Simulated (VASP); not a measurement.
Mn: single point with PBE

Crystal: Mn.

```
CELL_PARAMETERS angstrom
0.00000 1.71612 1.71612
1.71612 0.00000 1.71612
1.71612 1.71612 0.00000
ATOMIC_POSITIONS crystal
Mn 0.00000 0.00000 0.00000
```

This isn't the form of Mn at room conditions, which is a 58-atom cubic cell.

```
Program             : VASP 6.6.1
Task                : single point
Functional          : PBE
Potentials or basis : VASP PAW PBE potentials, release 64 (Mn_pv)
Cutoff              : 520 eV
k mesh              : 53 × 53 × 53
Occupations         : fermi-dirac, width 0.0612256 eV
Spin                : no spin polarisation
```

* Pressure: 19.5 GPa
* Band gap on the k mesh: zero (an odd number of electrons rules out a gap without spin polarisation)

Levels at points of the mesh, in eV from the Fermi level:
```csv
k point,band 3,band 4,band 5,band 6,band 7,band 8,band 9,band 10,band 11,band 12
"(0.00, 0.00, 0.00)",-47.61,-8.58,-1.26,-1.26,-1.26,0.59,0.59,21.80,28.03,28.03
```

It took 2.8 min on 1 thread of Intel(R) Xeon(R) 6975P-C (Granite Rapids), on a shared host, peak memory 0.52 GiB.

Caveat: the cell stands under pressure; the run has no spin polarisation. Spin polarisation is off, so any magnetic state and its effect on volume and gap are missing.
